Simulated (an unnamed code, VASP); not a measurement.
**Two plane-wave programs on LiF**

```
CELL_PARAMETERS angstrom
5.65743 0.00000 0.00000
-2.82871 4.89948 0.00000
0.00000 0.00000 23.77409
ATOMIC_POSITIONS crystal
F 0.16667 0.33333 0.33650
F 0.16667 0.83333 0.33650
F 0.66667 0.33333 0.33650
F 0.66667 0.83333 0.33650
F 0.50000 0.50000 0.43365
F 0.50000 0.00000 0.43365
F 0.00000 0.50000 0.43365
F 0.00000 0.00000 0.43365
F 0.82738 0.66386 0.53873
F 0.82722 0.16369 0.53877
F 0.33287 0.66650 0.52893
F 0.33285 0.16652 0.52893
Li 0.33333 0.16667 0.38508
Li 0.33333 0.66667 0.38508
Li 0.83333 0.16667 0.38508
Li 0.83333 0.66667 0.38508
Li 0.66598 0.33298 0.47414
Li 0.66597 0.83287 0.47414
Li 0.16836 0.33416 0.47362
Li 0.16831 0.83412 0.47361
Li 0.01792 0.50898 0.57676
Li 0.01791 0.00909 0.57676
Li 0.48358 0.49185 0.56863
Li 0.48351 0.99179 0.56865
```

Alike in both runs: task single point; functional PBE; dispersion D3(BJ); k mesh 3 × 3 × 1; occupations gaussian, width 0.05 eV; no spin polarisation.

|  | VASP | unnamed code |
| --- | --- | --- |
| version | VASP 6.6.1 | unnamed code |
| potentials or method | VASP PAW PBE potentials, release 64 (F, Li_sv) | scalar-relativistic, plane waves, PAW |
| plane-wave cutoff (eV) | 650 | 420 |
| valence electrons in the cell | 120 | 120 |

The unnamed code gave:

```
gap on the k mesh at the Fermi level (eV) : none
rms of the force components (eV/Å)        : 0.702
```

Problem. What did VASP give for the same quantities?

Solution. gap on the k mesh at the Fermi level (eV): none; rms of the force components (eV/Å): 0.699.

A gap of «none» marks a metal or a gap that the smearing closes.

The k mesh is coarse, so the values compare programs but aren't converged.

How long it took:

- unnamed code: 25 s of wall time on 2 threads of an Arm Neoverse V1, started by `dft run input.yaml --threads 2 --pin off --max-ram 5120MiB --backend cpu --events-out ev --progress --plain --runs-dir out`.

Each time is that of a single run on a host shared with other jobs, which can slow it. A time includes anything else that the run computed. The unnamed code was a development build. These times show the scale of the cost.
